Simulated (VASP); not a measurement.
A run of VASP 6.6.1:

The input INCAR:

```
SYSTEM = Ge
  PREC = Accurate
  ENCUT = 520
  EDIFF = 1E-6
  ISMEAR = -1
  SIGMA = 0.08
  LREAL = .FALSE.
  LASPH = .TRUE.
  NELM = 80
  ALGO = Normal
  ISIF = 2
  LWAVE = .FALSE.
  LCHARG = .FALSE.
  GGA = PE
  NBANDS = 13
```

File KPOINTS:

```
regular mesh
0
G
  16 16 16
  0 0 0
```

POSCAR

```
Ge
1.0
    0.0000000000      2.1605055718      2.1605055718
    2.1605055718      0.0000000000      2.1605055718
    2.1605055718      2.1605055718      0.0000000000
Ge
1
Direct
    0.0000000000      0.0000000000      0.0000000000
```

Potentials or basis: VASP PAW PBE potentials, release 64 (Ge_d).

The run is started by

```bash
$ cat potpaw_PBE.64/Ge_d/POTCAR > POTCAR
$ mpirun -np 1 vasp_std > vasp.out
```

Hardware: 1 thread of Intel(R) Xeon(R) 6975P-C (Granite Rapids) (shared host).

Question: How long does it take, and how much memory?

Answer: It took 8.2 s on 1 thread of Intel(R) Xeon(R) 6975P-C (Granite Rapids) (shared host), peak memory 0.16 GiB. Counts: scf iterations 10, k points 145.
